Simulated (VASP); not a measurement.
Here is a VASP 6.6.1 calculation.

The input INCAR:

```
SYSTEM = InSb
PREC = Accurate
ENCUT = 500
EDIFF = 1E-6
ISMEAR = 0
SIGMA = 0.1
LREAL = .False.
LASPH = .True.
NELM = 120
ALGO = Normal
ISIF = 2
LWAVE = .False.
LCHARG = .False.
GGA = PE
NBANDS = 16
GGA_COMPAT = .False.
```

File KPOINTS:

```
Automatic mesh
0
Gamma
  10 10 10
  0 0 0
```

POSCAR

```
InSb
1.0
   -0.0267514874      3.3239011026      3.3506525900
    3.3239011026     -0.0267514874      3.3506525900
    3.2971496152      3.2971496152      0.0000000000
In Sb
1 1
Direct
   -0.0012090847     -0.0012090847      0.0012090847
    0.2512090847      0.2512090847      0.2487909153
```

Potentials or basis: VASP PAW PBE potentials, release 64 (In_d, Sb).

Command:

```sh
$ cat potpaw_PBE.64/In_d/POTCAR potpaw_PBE.64/Sb/POTCAR > POTCAR
$ mpirun -np 1 vasp_std > vasp.out
```

(1) Predict the pressure.

(2) Estimate the band gap on the k mesh.

Answers

(1) -0.5 GPa.

(2) 0.09 eV.

Caveat: the cell differs from its parent crystal (strained cell); semilocal functionals underestimate gaps, and a narrow one can read as zero; spin-orbit coupling is left out, which moves the levels of the heavy elements.

The PBE single point behind this (2 atoms in its input) needed 3.4 min of wall time on one MPI rank of Intel Xeon 8259CL. The host was shared with other jobs.
